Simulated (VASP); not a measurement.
# C in VASP: single point with PBE+D3(BJ)

Aim: the single point of C with PBE+D3(BJ).

All numbers are computed with VASP 6.6.1; they aren't measurements. Logs are shortened: lines on timing, memory, paths and dates and some standing lists are left out, and cuts for length are marked.

**1. The cell of the first run**

The cell holds a slab with vacuum, 4 atoms: a = 2.466 Å, b = 2.466 Å, c = 17.500 Å, α = 90.00°, β = 90.00°, γ = 120.00°.

**2. Single point, PBE+D3(BJ) (layers slid over each other)**

Contents of INCAR:

```
SYSTEM = C
ALGO = Normal
DIPOL = 0.5 0.5 0.369
EDIFF = 1E-6
ENCUT = 520
GGA = PE
GGA_COMPAT = .False.
IDIPOL = 3
ISIF = 2
ISMEAR = 0
IVDW = 12
LASPH = .True.
LCHARG = .True.
LDIPOL = .True.
LELF = .True.
LREAL = .False.
LVACPOTAV = .True.
LVHAR = .True.
LWAVE = .False.
NBANDS = 16
NELM = 120
NELMDL = -8
PREC = Accurate
SIGMA = 0.1
```

Contents of KPOINTS:

```
k-points
0
Gamma
  15 15 1
  0 0 0
```

Contents of POSCAR:

```
C
1.0
    2.4657005876      0.0000000000      0.0000000000
   -1.2328502938      2.1353593470      0.0000000000
    0.0000000000      0.0000000000     17.5000000000
C
4
Direct
    0.3333333333      0.6666666667      0.2571428571
    0.6666666667      0.3333333333      0.2571428571
    0.8333333333      0.1666666667      0.4805714286
    0.5000000000      0.5000000000      0.4805714286
```

Potentials or basis: VASP PAW PBE potentials, release 64 (C).

Launch:

```bash
$ cat potpaw_PBE.64/C/POTCAR > POTCAR
$ mpirun -np 1 vasp_std > vasp.out
```

OUTCAR:

```text
SYSTEM = C
   EDIFF = 1E-6
   ENCUT = 520
   GGA = PE
   ISIF = 2
   ISMEAR = 0
   IVDW = 12
   LASPH = .True.
   LREAL = .False.
   NELM = 120
   NELMDL = -8
   PREC = Accurate
 IVDW          = 12

 ion  position               nearest neighbor table
   1  0.333  0.667  0.257-   2 1.42   2 1.42   2 1.42
   2  0.667  0.333  0.257-   1 1.42   1 1.42   1 1.42
   3  0.833  0.167  0.481-   4 1.42   4 1.42   4 1.42
   4  0.500  0.500  0.481-   3 1.42   3 1.42   3 1.42

  LATTYP: Found a hexagonal cell.
 ALAT       =     2.4657005876
 C/A-ratio  =     7.0973743073

  Lattice vectors:

 A1 = (   2.4657005876,   0.0000000000,   0.0000000000)
 A2 = (  -1.2328502938,   2.1353593470,   0.0000000000)
 A3 = (   0.0000000000,   0.0000000000,  17.5000000000)

Analysis of symmetry for initial positions (statically):
=====================================================================
 Subroutine PRICEL returns:
 Original cell was already a primitive cell.

 Routine SETGRP: Setting up the symmetry group for a
 hexagonal supercell.

 Subroutine GETGRP returns: Found  4 space group operations
 (whereof  2 operations were pure point group operations)
 out of a pool of 24 trial point group operations.

The static configuration has the point symmetry C_1h.
 The point group associated with its full space group is C_2h.

Analysis of symmetry for dynamics (positions and initial velocities):
=====================================================================
 Subroutine PRICEL returns:
 Original cell was already a primitive cell.

 Routine SETGRP: Setting up the symmetry group for a
 hexagonal supercell.

 Subroutine GETGRP returns: Found  4 space group operations
 (whereof  2 operations were pure point group operations)
 out of a pool of 24 trial point group operations.

The dynamic configuration has the point symmetry C_1h.
 The point group associated with its full space group is C_2h.

 Subroutine INISYM returns: Found  4 space group operations
 (whereof  2 operations are pure point group operations),
 and found     1 'primitive' translations

----------------------------------------------------------------------------------------

                                     Primitive cell

  volume of cell :      92.1402

  direct lattice vectors                    reciprocal lattice vectors
     2.465700588  0.000000000  0.000000000     0.405564246  0.234152627  0.000000000
    -1.232850294  2.135359347  0.000000000     0.000000000  0.468305253  0.000000000
     0.000000000  0.000000000 17.500000000     0.000000000  0.000000000  0.057142857

  length of vectors
[... 97 lines left out ...]
   NELECT =      16.0000    total number of electrons
   NUPDOWN=      -1.0000    fix difference up-down
   EMIN   =  10.00;   EMAX   =-10.00  energy-range for DOS
   EFERMI =   0.00;   METHOD = LEGACY
   ISMEAR =     0;   SIGMA  =   0.10  broadening in eV -4-tet -1-fermi 0-gaus
   EFERMI_NEDOS =   21; number of points for ismear=-14 and -15
   IALGO  =     38    algorithm
   IMIX   =      4    mixing-type and parameters
     AMIX     =   0.40;   BMIX     =  1.00
     AMIX_MAG =   1.60;   BMIX_MAG =  1.00
  volume/ion in A,a.u.               =      23.04       155.45
  Fermi-wavevector in a.u.,A,eV,Ry     =   0.913338  1.725959 11.349803  0.834187
  Thomas-Fermi vector in A             =   2.037838
   LORBIT       =      0    0 simple, 1 ext, 2 COOP (PROOUT), +10 PAW based schemes
   GGA     = PE    functional components
   LHFCALC =     F    Hartree Fock is set to
   AEXX    =    0.0000 exact exchange contribution
   IVDW    =    12    specifies the selected vdW correction
   LEPSILON=     F    determine dielectric tensor
   LRPA    =     F    only Hartree local field effects (RPA)
 non-spin polarized calculation
 Gauss-broadening in eV      SIGMA  =   0.10
  energy-cutoff  :      520.00
  volume of cell :       92.14
 maximum number of plane-waves:      2521
   NGX =  9   NGY =  9   NGZ = 65

 dipolmoment           0.000000      0.000000      0.000014 electrons x Angstroem

 number of electron      15.9999995 magnetization

 dipolmoment           0.000000      0.000000     -0.000002 electrons x Angstroem

 Free energy of the ion-electron system (eV)
  ---------------------------------------------------
  ext. energy  EPLUGINS =         0.00000000
  ---------------------------------------------------
  free energy    TOTEN  =       -36.89746659 eV

  energy without entropy =      -36.89675712  energy(sigma->0) =      -36.89711185

 E-fermi :  -0.8157     XC(G=0):  -4.5261

 val. band max:       -0.8993899224   @ k =   0.3333   0.3333   0.0000
 cond. band min:      -0.7326782917   @ k =   0.3333   0.3333   0.0000
 fundamental gap:      0.1667116307
 Fermi energy:        -0.8156789560

 k-point     1 :       0.0000    0.0000    0.0000
  band No.  band energies     occupation
      1     -20.3589      2.00000
      2     -20.3176      2.00000
      3      -8.6414      2.00000
      4      -8.2228      2.00000
      5      -3.8591      2.00000
      6      -3.8585      2.00000
[... 433 lines left out ...]
      3      -9.5575      2.00000
      4      -9.5438      2.00000
      5      -6.6646      2.00000
      6      -6.6607      2.00000
[... 8 lines left out ...]
     15       7.4966      0.00000
     16       7.9963      0.00000

 [... further k-points ...]

------------------------ aborting loop because EDIFF is reached ----------------------------------------

 Edisp (eV)   -0.43299

 E8    (eV) :    -0.1280

  FORCE on cell =-STRESS in cart. coord.  units (eV):
  Direction    XX          YY          ZZ          XY          YZ          ZX
  --------------------------------------------------------------------------------------
  -------------------------------------------------------------------------------------
  Total       0.14711     0.14400    -0.22936    -0.00270    -0.00559     0.00969
  in kB       2.55805     2.50391    -3.98818    -0.04689    -0.09725     0.16844
  external pressure =        0.36 kB  Pullay stress =        0.00 kB

 VOLUME and BASIS-vectors are now :
 -----------------------------------------------------------------------------
  energy-cutoff  :      520.00
  volume of cell :       92.14
      direct lattice vectors                 reciprocal lattice vectors
     2.465700588  0.000000000  0.000000000     0.405564246  0.234152627  0.000000000
    -1.232850294  2.135359347  0.000000000     0.000000000  0.468305253  0.000000000
     0.000000000  0.000000000 17.500000000     0.000000000  0.000000000  0.057142857

 POSITION                                       TOTAL-FORCE (eV/Angst)
 -----------------------------------------------------------------------------------
     -0.00000      1.42357      4.50000        -0.001278      0.000738      0.025359
      1.23285      0.71179      4.50000        -0.001197      0.000691      0.026976
      1.84928      0.35589      8.41000         0.001278     -0.000738     -0.025359
      0.61643      1.06768      8.41000         0.001197     -0.000691     -0.026976
 -----------------------------------------------------------------------------------
    total drift:                               -0.000000      0.000000     -0.000083

  FREE ENERGIE OF THE ION-ELECTRON SYSTEM (eV)
  ---------------------------------------------------
  free  energy   TOTEN  =       -37.3304580633 eV

  energy  without entropy=      -37.3297485854  energy(sigma->0) =      -37.33010332

 vacuum level on the upper side and lower side of the slab         3.434         3.434
```

stdout:

```text
POSCAR found type information on POSCAR C
 POSCAR found :  1 types and       4 ions
 scaLAPACK will be used
 LDA part: xc-table for (Slater+PW92), standard interpolation
 POSCAR, INCAR and KPOINTS ok, starting setup
 FFT: planning ... GRIDC
 FFT: planning ... GRID_SOFT
 FFT: planning ... GRID
 WAVECAR not read
 entering main loop
 -----------------------------------------------------------------------------
|                                                                             |
|           W    W    AA    RRRRR   N    N  II  N    N   GGGG   !!!           |
|           W    W   A  A   R    R  NN   N  II  NN   N  G    G  !!!           |
|           W    W  A    A  R    R  N N  N  II  N N  N  G       !!!           |
|           W WW W  AAAAAA  RRRRR   N  N N  II  N  N N  G  GGG   !            |
|           WW  WW  A    A  R   R   N   NN  II  N   NN  G    G                |
|           W    W  A    A  R    R  N    N  II  N    N   GGGG   !!!           |
|                                                                             |
|     Did not find any points to average over, which means that no vacuum     |
|     field-free region was found. Please increase the size of  your cell     |
|     in the dimension of the dipole correction to obtain accurate            |
|     workfunction values.                                                    |
|                                                                             |
 -----------------------------------------------------------------------------
```

Wall time 1.9 min (1 thread of Intel Xeon 8481C, shared host); peak memory 0.24 GiB.

Results:

```
Free energy                : -37.3305 eV
Largest force              : 0.027 eV/Å
Dispersion energy per atom : -0.108 eV
```

Forces in eV/Å, atoms in the order of the input:
```
C   -0.001  0.001  0.025
C   -0.001  0.001  0.027
C    0.001 -0.001 -0.025
C    0.001 -0.001 -0.027
```

Caveat: the cell differs from its parent crystal (layers slid over each other).
